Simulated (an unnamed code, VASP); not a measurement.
## CaO: VASP beside the unnamed code

```
CELL_PARAMETERS angstrom
2.92213 0.00000 0.00000
0.00000 2.92213 0.00000
0.00000 0.00000 2.92213
ATOMIC_POSITIONS crystal
Ca 0.00000 0.00000 0.00000
O 0.50000 0.50000 0.50000
```

Alike in both runs: task single point; functional r2SCAN; k mesh 8 × 8 × 8; occupations gaussian, width 0.05 eV; no spin polarisation.

```csv
,VASP,unnamed code
version,VASP 6.6.1,unnamed code
potentials or method,"VASP PAW PBE potentials, release 64 (Ca_sv, O_h)","scalar-relativistic, plane waves, PAW"
plane-wave cutoff (eV),1480,500
valence electrons in the cell,16,16
```

```csv
,VASP,unnamed code,unnamed code less VASP
gap on the k mesh at the Fermi level (eV),3.29,3.28,-0.006
least direct gap on the mesh (eV),3.59,3.59,-0.003
pressure (GPa),-1.3,-2.3,-0.96
```

VASP's potentials were made for PBE, not for r2SCAN. The functional is the same, so the differences come from potentials, cutoffs and numerics.

Cost of the runs:

- unnamed code: 1.2 s of wall time on 2 threads of an Arm Neoverse V1, started by `dft run input.yaml --threads 2 --pin off --max-ram 2662MiB --backend cpu --events-out ev --progress --plain --runs-dir out`.

Each time is that of a single run on a shared host, so it is rough. A run may also have computed things that aren't shown. The unnamed code was a development build.
